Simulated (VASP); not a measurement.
# YbBi (P-6m2) in VASP: further runs

Runs on YbBi. Level: PBE+U. Tasks: single point.

All numbers are computed with VASP 6.6.1; they aren't measurements. Logs are shortened: lines on timing, memory, paths and dates and some standing lists are left out, and cuts for length are marked.

## (1) The cell of the first run

The structure is hexagonal, space group P-6m2 (No. 187). The conventional cell has a = 4.076 Å, b = 4.076 Å, c = 4.663 Å, α = 90.00°, β = 90.00°, γ = 120.00°. Yb (site symmetry -6m2) has 6 Bi at 3.31 Å and 6 Yb at 4.08 Å within 4.4 Å. Bi (site symmetry -6m2) has 6 Yb at 3.31 Å and 6 Bi at 4.08 Å within 4.4 Å.

## (2) Single point, PBE+U, collinear spin, zero start (33.55 Å³/atom)

Input file INCAR:

```
SYSTEM = YbBi
ALGO = Normal
EDIFF = 1E-6
ENCUT = 600
GGA = PE
GGA_COMPAT = .False.
ISIF = 2
ISMEAR = 0
ISPIN = 2
LASPH = .True.
LCHARG = .False.
LDAU = .True.
LDAUJ = 0 0
LDAUL = 3 -1
LDAUPRINT = 1
LDAUTYPE = 2
LDAUU = 6 0
LMAXMIX = 6
LORBIT = 11
LREAL = .False.
LWAVE = .False.
MAGMOM = 0 0
NBANDS = 30
NELM = 200
PREC = Accurate
SIGMA = 0.05
```

Input file KPOINTS:

```
k-points
0
Gamma
  8 8 8
  0 0 0
```

Input file POSCAR:

```
YbBi
1.0
    4.0763409726      0.0000000000      0.0000000000
   -2.0381704863      3.5302148368      0.0000000000
    0.0000000000      0.0000000000      4.6625063472
Yb Bi
1 1
Direct
    0.0000000000      0.0000000000      0.0000000000
    0.6666666667      0.3333333333      0.5000000000
```

Potentials or basis: VASP PAW PBE potentials, release 64 (Yb, Bi_d).

Started as:

```sh
$ cat potpaw_PBE.64/Yb/POTCAR potpaw_PBE.64/Bi_d/POTCAR > POTCAR
$ mpirun -np 1 vasp_std > vasp.out
```

OUTCAR:

```text
SYSTEM = YbBi
   EDIFF = 1E-6
   ENCUT = 600
   GGA = PE
   ISIF = 2
   ISMEAR = 0
   ISPIN = 2
   LASPH = .True.
   LORBIT = 11
   LREAL = .False.
   NELM = 200
   PREC = Accurate

 ion  position               nearest neighbor table
   1  0.000  0.000  0.000-   2 3.31   2 3.31   2 3.31   2 3.31   2 3.31   2 3.31
   2  0.667  0.333  0.500-   1 3.31   1 3.31   1 3.31   1 3.31   1 3.31   1 3.31

  LATTYP: Found a hexagonal cell.
 ALAT       =     4.0763409726
 C/A-ratio  =     1.1437969440

  Lattice vectors:

 A1 = (   4.0763409726,   0.0000000000,   0.0000000000)
 A2 = (  -2.0381704863,   3.5302148368,   0.0000000000)
 A3 = (   0.0000000000,   0.0000000000,   4.6625063472)

Analysis of symmetry for initial positions (statically):
=====================================================================
 Subroutine PRICEL returns:
 Original cell was already a primitive cell.

 Routine SETGRP: Setting up the symmetry group for a
 hexagonal supercell.

 Subroutine GETGRP returns: Found 12 space group operations
 (whereof 12 operations were pure point group operations)
 out of a pool of 24 trial point group operations.

The static configuration has the point symmetry D_3h.

Analysis of symmetry for dynamics (positions and initial velocities):
=====================================================================
 Subroutine PRICEL returns:
 Original cell was already a primitive cell.

 Routine SETGRP: Setting up the symmetry group for a
 hexagonal supercell.

 Subroutine GETGRP returns: Found 12 space group operations
 (whereof 12 operations were pure point group operations)
 out of a pool of 24 trial point group operations.

The dynamic configuration has the point symmetry D_3h.

Analysis of structural, dynamic, and magnetic symmetry:
=====================================================================
 Subroutine PRICEL returns:
 Original cell was already a primitive cell.

 Routine SETGRP: Setting up the symmetry group for a
 hexagonal supercell.

 Subroutine GETGRP returns: Found 12 space group operations
 (whereof 12 operations were pure point group operations)
 out of a pool of 24 trial point group operations.

The overall configuration has the point symmetry D_3h.

 Subroutine INISYM returns: Found 12 space group operations
 (whereof 12 operations are pure point group operations),
 and found     1 'primitive' translations

----------------------------------------------------------------------------------------

                                     Primitive cell

  volume of cell :      67.0951

  direct lattice vectors                    reciprocal lattice vectors
     4.076340973  0.000000000  0.000000000     0.245318045  0.141634440  0.000000000
    -2.038170486  3.530214837  0.000000000     0.000000000  0.283268879  0.000000000
     0.000000000  0.000000000  4.662506347     0.000000000  0.000000000  0.214476920

  length of vectors
     4.076340973  4.076340973  4.662506347     0.283268879  0.283268879  0.214476920

[... 115 lines left out ...]
 spin polarized calculation
 Gauss-broadening in eV      SIGMA  =   0.05
  energy-cutoff  :      600.00
  volume of cell :       67.10
 maximum number of plane-waves:      2281
 NGX is ok and might be reduce to    36

 number of electron      39.0000002 magnetization       0.0000115

atom =   1  type =  1  l = 3

 onsite density matrix

spin component  1

  0.9886 -0.0000  0.0000  0.0000  0.0000 -0.0000  0.0000
 -0.0000  0.9875 -0.0000 -0.0000 -0.0000 -0.0000 -0.0000
  0.0000 -0.0000  0.9856  0.0000  0.0000  0.0000  0.0000
  0.0000 -0.0000  0.0000  0.9897 -0.0000  0.0000  0.0000
  0.0000 -0.0000  0.0000 -0.0000  0.9856  0.0000  0.0000
 -0.0000 -0.0000  0.0000  0.0000  0.0000  0.9875  0.0000
  0.0000 -0.0000  0.0000  0.0000  0.0000  0.0000  0.9873

spin component  2

  0.9886 -0.0000  0.0000  0.0000  0.0000 -0.0000  0.0000
 -0.0000  0.9875 -0.0000 -0.0000 -0.0000 -0.0000 -0.0000
  0.0000 -0.0000  0.9856  0.0000  0.0000  0.0000  0.0000
  0.0000 -0.0000  0.0000  0.9897 -0.0000  0.0000  0.0000
  0.0000 -0.0000  0.0000 -0.0000  0.9856  0.0000  0.0000
 -0.0000 -0.0000  0.0000  0.0000  0.0000  0.9875  0.0000
  0.0000 -0.0000  0.0000  0.0000  0.0000  0.0000  0.9873

 occupancies and eigenvectors

  o =  0.9856  v = -0.0000 -0.0000  0.0000  0.0000 -1.0000  0.0000  0.0000  0.0000  0.0000  0.0000  0.0000  0.0000  0.0000  0.0000      0.0000  0.0000  0.0000  0.0000  0.0000  0.0000  0.0000  0.0000  0.0000  0.0000  0.0000  0.0000  0.0000  0.0000
  o =  0.9856  v =  0.0000 -0.0000 -1.0000  0.0000 -0.0000  0.0000  0.0000  0.0000  0.0000  0.0000  0.0000  0.0000  0.0000  0.0000      0.0000  0.0000  0.0000  0.0000  0.0000  0.0000  0.0000  0.0000  0.0000  0.0000  0.0000  0.0000  0.0000  0.0000
  o =  0.9856  v =  0.0000  0.0000  0.0000  0.0000  0.0000  0.0000  0.0000 -0.0000 -0.0000  0.0000  0.0000 -1.0000  0.0000  0.0000      0.0000  0.0000  0.0000  0.0000  0.0000  0.0000  0.0000  0.0000  0.0000  0.0000  0.0000  0.0000  0.0000  0.0000
  o =  0.9856  v =  0.0000  0.0000  0.0000  0.0000  0.0000  0.0000  0.0000  0.0000  0.0000 -1.0000  0.0000 -0.0000  0.0000  0.0000      0.0000  0.0000  0.0000  0.0000  0.0000  0.0000  0.0000  0.0000  0.0000  0.0000  0.0000  0.0000  0.0000  0.0000
  o =  0.9873  v = -0.0000 -0.0000  0.0000  0.0000  0.0000 -0.0000  1.0000  0.0000  0.0000  0.0000  0.0000  0.0000  0.0000  0.0000      0.0000  0.0000  0.0000  0.0000  0.0000  0.0000  0.0000  0.0000  0.0000  0.0000  0.0000  0.0000  0.0000  0.0000
  o =  0.9873  v =  0.0000  0.0000  0.0000  0.0000  0.0000  0.0000  0.0000 -0.0000 -0.0000  0.0000 -0.0000  0.0000  0.0000  1.0000      0.0000  0.0000  0.0000  0.0000  0.0000  0.0000  0.0000  0.0000  0.0000  0.0000  0.0000  0.0000  0.0000  0.0000
  o =  0.9875  v = -0.0000  0.0013 -0.0000  0.0000 -0.0000 -1.0000 -0.0000  0.0000  0.0000  0.0000  0.0000  0.0000  0.0000  0.0000      0.0000  0.0000  0.0000  0.0000  0.0000  0.0000  0.0000  0.0000  0.0000  0.0000  0.0000  0.0000  0.0000  0.0000
  o =  0.9875  v =  0.0000  1.0000 -0.0000 -0.0000 -0.0000  0.0013  0.0000  0.0000  0.0000  0.0000  0.0000  0.0000  0.0000  0.0000      0.0000  0.0000  0.0000  0.0000  0.0000  0.0000  0.0000  0.0000  0.0000  0.0000  0.0000  0.0000  0.0000  0.0000
  o =  0.9875  v =  0.0000  0.0000  0.0000  0.0000  0.0000  0.0000  0.0000 -0.0000 -0.0041 -0.0000  0.0000 -0.0000 -1.0000  0.0000      0.0000  0.0000  0.0000  0.0000  0.0000  0.0000  0.0000  0.0000  0.0000  0.0000  0.0000  0.0000  0.0000  0.0000
  o =  0.9875  v =  0.0000  0.0000  0.0000  0.0000  0.0000  0.0000  0.0000  0.0000  1.0000  0.0000  0.0000 -0.0000 -0.0041  0.0000      0.0000  0.0000  0.0000  0.0000  0.0000  0.0000  0.0000  0.0000  0.0000  0.0000  0.0000  0.0000  0.0000  0.0000
  o =  0.9886  v =  0.0000  0.0000  0.0000  0.0000  0.0000  0.0000  0.0000  1.0000 -0.0000  0.0000 -0.0000  0.0000 -0.0000  0.0000      0.0000  0.0000  0.0000  0.0000  0.0000  0.0000  0.0000  0.0000  0.0000  0.0000  0.0000  0.0000  0.0000  0.0000
  o =  0.9886  v =  1.0000 -0.0000  0.0000 -0.0000  0.0000 -0.0000  0.0000  0.0000  0.0000  0.0000  0.0000  0.0000  0.0000  0.0000      0.0000  0.0000  0.0000  0.0000  0.0000  0.0000  0.0000  0.0000  0.0000  0.0000  0.0000  0.0000  0.0000  0.0000
  o =  0.9897  v = -0.0000 -0.0000 -0.0000 -1.0000 -0.0000 -0.0000  0.0000  0.0000  0.0000  0.0000  0.0000  0.0000  0.0000  0.0000      0.0000  0.0000  0.0000  0.0000  0.0000  0.0000  0.0000  0.0000  0.0000  0.0000  0.0000  0.0000  0.0000  0.0000
  o =  0.9897  v =  0.0000  0.0000  0.0000  0.0000  0.0000  0.0000  0.0000 -0.0000 -0.0000 -0.0000 -1.0000 -0.0000 -0.0000 -0.0000      0.0000  0.0000  0.0000  0.0000  0.0000  0.0000  0.0000  0.0000  0.0000  0.0000  0.0000  0.0000  0.0000  0.0000

 number of electron      39.0000002 magnetization      -0.0000269

 Free energy of the ion-electron system (eV)
  ---------------------------------------------------
  ext. energy  EPLUGINS =         0.00000000
  ---------------------------------------------------
  free energy    TOTEN  =        -7.75322719 eV

  energy without entropy =       -7.75206330  energy(sigma->0) =       -7.75264524

 E-fermi :   4.0035     XC(G=0):  -9.6798

 val. band max:        3.9697745788   @ k =   0.5000   0.0000   0.3750
 cond. band min:       4.0563333450   @ k =   0.3750   0.0000   0.5000
 fundamental gap:      0.0865587662
 Fermi energy:         4.0035030704

 spin component 1

 k-point     1 :       0.0000    0.0000    0.0000
  band No.  band energies     occupation
      1     -46.3973      1.00000
      2     -18.9708      1.00000
      3     -18.9708      1.00000
      4     -18.9169      1.00000
      5     -18.1169      1.00000
      6     -18.1169      1.00000
[... 1577 lines left out ...]
     29      13.7429      0.00000
     30      15.1100      0.00000

 [... further k-points ...]

------------------------ aborting loop because EDIFF is reached ----------------------------------------

  FORCE on cell =-STRESS in cart. coord.  units (eV):
  Direction    XX          YY          ZZ          XY          YZ          ZX
  --------------------------------------------------------------------------------------
  -------------------------------------------------------------------------------------
  Total       -0.0107657     -0.0107657     -0.1168806      0.0000000      0.0000000     -0.0000000
  in kB       -0.2570765     -0.2570765     -2.7910143      0.0000000      0.0000000     -0.0000000
  external PRESSURE =      -1.1017224 kB  Pullay stress =       0.0000000 kB

 VOLUME and BASIS-vectors are now :
 -----------------------------------------------------------------------------
  energy-cutoff  :      600.00
  volume of cell :       67.10
      direct lattice vectors                 reciprocal lattice vectors
     4.076340973  0.000000000  0.000000000     0.245318045  0.141634440  0.000000000
    -2.038170486  3.530214837  0.000000000     0.000000000  0.283268879  0.000000000
     0.000000000  0.000000000  4.662506347     0.000000000  0.000000000  0.214476920

 POSITION                                       TOTAL-FORCE (eV/Angst)
 -----------------------------------------------------------------------------------
      0.00000      0.00000      0.00000         0.000000     -0.000000      0.000000
      2.03817      1.17674      2.33125        -0.000000      0.000000      0.000000
 -----------------------------------------------------------------------------------
    total drift:                               -0.000000      0.000000      0.000000

  FREE ENERGIE OF THE ION-ELECTRON SYSTEM (eV)
  ---------------------------------------------------
  free  energy   TOTEN  =        -7.7532271883 eV

  energy  without entropy=       -7.7520633001  energy(sigma->0) =       -7.75264524

 total charge

# of ion       s       p       d       f       tot
--------------------------------------------------
    1        2.126   6.039   0.253  13.816  22.234
    2        1.474   1.538   9.887   0.000  12.899
--------------------------------------------------
tot          3.600   7.577  10.139  13.816  35.133

 magnetization (x)

# of ion       s       p       d       f       tot
--------------------------------------------------
    1       -0.000  -0.000  -0.000  -0.000  -0.000
    2        0.000  -0.000   0.000   0.000   0.000
--------------------------------------------------
tot          0.000  -0.000  -0.000  -0.000  -0.000
```

Wall time 20 min (1 thread of Intel Xeon 8259CL, shared host); peak memory 0.42 GiB.

Results:

* Free energy: -7.7532 eV
* Pressure: -0.1 GPa
* Net moment: 0.00 μB per cell
* Valence electrons inside the program's atomic spheres: Yb 22.23; Bi 12.90

Levels at points of the mesh, in eV from the Fermi level:
Spin up:
| k point | band 15 | band 16 | band 17 | band 18 | band 19 | band 20 | band 21 | band 22 | band 23 | band 24 |
| --- | --- | --- | --- | --- | --- | --- | --- | --- | --- | --- |
| (0.00, 0.00, 0.00) | -1.21 | -1.21 | -1.20 | -0.65 | -0.45 | 0.97 | 0.97 | 3.11 | 4.77 | 4.77 |
| (0.50, 0.00, 0.00) | -1.24 | -1.20 | -1.20 | -1.19 | -0.76 | 0.62 | 1.18 | 3.19 | 4.23 | 4.66 |
| (0.00, 0.00, 0.50) | -1.24 | -1.20 | -1.18 | -1.18 | 1.55 | 1.55 | 3.19 | 3.19 | 3.52 | 5.02 |
| (0.50, 0.00, 0.50) | -1.23 | -1.21 | -1.20 | -1.18 | -1.18 | -0.13 | 0.59 | 3.82 | 4.11 | 6.07 |
Spin down:
| k point | band 17 | band 18 | band 19 | band 20 | band 21 | band 22 |
| --- | --- | --- | --- | --- | --- | --- |
| (0.00, 0.00, 0.00) | -1.20 | -0.65 | -0.45 | 0.97 | 0.97 | 3.11 |
| (0.50, 0.00, 0.00) | -1.20 | -1.19 | -0.76 | 0.62 | 1.18 | 3.19 |
| (0.00, 0.00, 0.50) | -1.18 | -1.18 | 1.55 | 1.55 | 3.19 | 3.19 |
| (0.50, 0.00, 0.50) | -1.20 | -1.18 | -1.18 | -0.13 | 0.59 | 3.82 |

Eigenvalues of the final occupation matrices:
```csv
site,spin,trace,eigenvalues
site 1 f,1,6.91,0.99 0.99 0.99 0.99 0.99 0.99 0.99
site 1 f,2,6.91,0.99 0.99 0.99 0.99 0.99 0.99 0.99
```

Caveat: no moment was typed at the start, so none could form; spin-orbit coupling is left out, which moves the levels of the heavy elements.

(Continued in part 2 of 2.)
